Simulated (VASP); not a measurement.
Write the native input for VASP 6.6.1 that does the following.

```yaml
Task: single point
Functional: PBE
Potentials_or_basis: VASP PAW PBE potentials, release 64 (Sn_d, O)
Cutoff: 520 eV
k_mesh: 9 × 9 × 9
Occupations: gaussian, width 0.014 eV
Spin: no spin polarisation
Dipole_correction: no
Further_INCAR_settings: ALGO = Normal; EDIFF = 1e-06; NBANDS = 64
```

The structure of SnO2 lies in POSCAR:

```
SnO2
1.0
   -5.3733100000      5.3733100000      1.6162330000
    5.3733100000     -5.3733100000      1.6162330000
    5.3733100000      5.3733100000     -1.6162330000
Sn O
4 8
Direct
    0.3510765000      0.8310675000      0.1821440000
    0.8310675000      0.6489235000      0.4799910000
    0.1689325000      0.3510765000      0.5200090000
    0.6489235000      0.1689325000      0.8178560000
    0.2056015000      0.1549285000      0.3605300000
    0.8450715000      0.2056015000      0.0506730000
    0.7943985000      0.8450715000      0.6394700000
    0.1549285000      0.7943985000      0.9493270000
    0.1610445000      0.5429605000      0.7040050000
    0.5429605000      0.8389555000      0.3819160000
    0.4570395000      0.1610445000      0.6180840000
    0.8389555000      0.4570395000      0.2959950000
```

The input as run:

INCAR

```
SYSTEM = SnO2
PREC = Accurate ; ENCUT = 520
EDIFF = 1E-6 ; ISMEAR = 0
SIGMA = 0.014 ; LREAL = .False.
LASPH = .True. ; NELM = 100
ALGO = Normal ; ISIF = 2
LWAVE = .False. ; LCHARG = .True.
GGA = PE ; LVHAR = .True.
NBANDS = 64 ; KPAR = 2
```

KPOINTS

```
regular mesh
0
Gamma
  9 9 9
  0 0 0
```

Potentials or basis: VASP PAW PBE potentials, release 64 (Sn_d, O).

Run with:

```bash
$ cat potpaw_PBE.64/Sn_d/POTCAR potpaw_PBE.64/O/POTCAR > POTCAR
$ mpirun -np 2 vasp_std > vasp.out
```

It gave:

* Pressure: 0.2 GPa
* Largest force: 0.198 eV/Å
* Band gap on the k mesh: 1.76 eV (least direct gap 1.86 eV)

Caveat: spin-orbit coupling is left out, which moves the levels of the heavy elements.

It took 12 min on 2 MPI ranks on Intel(R) Xeon(R) 6975P-C (Granite Rapids) (shared host), peak memory 1.1 GiB a rank.
